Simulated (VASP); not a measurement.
Runs of VASP 6.6.1 on Ti. The structure is that of space group P6_3/mmc (No. 194), or close to it. The cells are those of the table. 

| task | level | U | cell | gap on the mesh (eV) | pressure (GPa) |
| --- | --- | --- | --- | --- | --- |
| single point | PBEsol | - | a = 2.009, b = 2.009, c = 3.829 Å, angles 90.0, 90.0, 120.0°, 2 atoms | none | (a) |
| single point | PBEsol+D3(BJ)+U | Ti d U = 6.0 eV | a = 2.007, b = 2.007, c = 3.839 Å, angles 90.0, 90.0, 120.0°, 2 atoms | none | 463.6 |
| single point | PBEsol | - | a = 2.741, b = 2.741, c = 4.372 Å, angles 90.0, 90.0, 120.0°, 2 atoms | none | 24.7 |
| relaxation of shape and atoms at fixed volume | PBEsol | - | relaxed from a = 2.138, b = 2.138, c = 3.382 Å, angles 90.0, 90.0, 120.0°, 2 atoms | none | 442.3 |

Alike in all rows: potentials or basis VASP PAW PBE potentials, release 64 (Ti_sv); no spin polarisation; k mesh 17 × 17 × 9; cutoff (eV) 500; smearing fermi-dirac 0.08 eV.

Task: Fill in the values left out.

Result: (a) 445.6.

Caveats: the PAW data sets were made with another functional, which shifts forces and pressure a little; atoms lie so close that the PAW spheres overlap strongly, which falsifies energies and pressures (at least some runs); the stress differs along the axes, from 433 to 452 GPa (at least some runs); three body term missing (at least some runs); the stress differs along the axes, from 444 to 473 GPa (at least some runs); the dispersion term is far too large for a dense solid, which distorts pressure and volume (at least some runs); U without spin polarisation on a metal has little footing (at least some runs).

A gap of «none» marks levels without a gap at the run's occupations.

Wall times with 2 atoms in the input: PBEsol single point (2 runs), 37 to 58 s each; PBEsol+D3(BJ)+U single point, 70 s; PBEsol cell relaxation, 3.1 min. They ran on one MPI rank of Intel Xeon (Emerald Rapids) or Intel Xeon 8481C. Launch command: `mpirun -np 1 vasp_std > vasp.out`. The times give a sense of scale, and aren't a controlled comparison. The hosts were shared with other jobs.
